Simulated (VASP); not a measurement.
Here is a VASP 6.6.1 calculation.

File INCAR:

```
SYSTEM = TiPdSe2
ALGO = Normal
EDIFF = 1E-7
EDIFFG = -0.08
ENCUT = 500
GGA = PE
GGA_COMPAT = .FALSE.
IBRION = 2
ISIF = 3
ISMEAR = 0
ISPIN = 2
LASPH = .TRUE.
LCHARG = .FALSE.
LMAXMIX = 4
LORBIT = 11
LREAL = .FALSE.
LWAVE = .FALSE.
MAGMOM = 1 0 0 0
NELM = 200
NELMIN = 4
NSW = 36
PREC = Accurate
SIGMA = 0.15
```

File KPOINTS:

```
k-points
0
G
  4 4 2
  0 0 0
```

POSCAR

```
TiPdSe2
1.0
    3.6000000000      0.0000000000      0.0000000000
    0.0000000000      3.6000000000      0.0000000000
    0.0000000000      0.0000000000      6.3000000000
Ti Pd Se
1 1 2
Direct
    0.0000000000      0.5000000000      0.0000000000
    0.5000000000      0.0000000000      0.5000000000
    0.0000000000      0.0000000000      0.2500000000
    0.0000000000      0.0000000000      0.7500000000
```

Potentials or basis: VASP PAW PBE potentials, release 64 (Ti_sv, Pd, Se).

Command:

```sh
$ cat potpaw_PBE.64/Ti_sv/POTCAR potpaw_PBE.64/Pd/POTCAR potpaw_PBE.64/Se/POTCAR > POTCAR
$ mpirun -np 1 vasp_std > vasp.out
```

Question: Estimate the relaxed volume.

Answer: 23.26 Å³/atom.

Question: Predict the space group after relaxing (to 0.1 Å).

Answer: Pmmm (No. 47).

Question: Predict the site moments.

Answer: Ti +0.86; Pd +0.00; Se -0.02 μB.

Stress tensor (GPa, compression positive):
```
-0.20  0.00  0.00
 0.00  0.11  0.00
 0.00  0.00 -0.09
```

Caveat: the k points lie up to 0.45 Å⁻¹ apart in the final cell.

Time and hardware: the PBE cell relaxation behind this (4 atoms in its input) took 14 min on one MPI rank of virtual AMD Turin. The host was shared, so the time is rough.
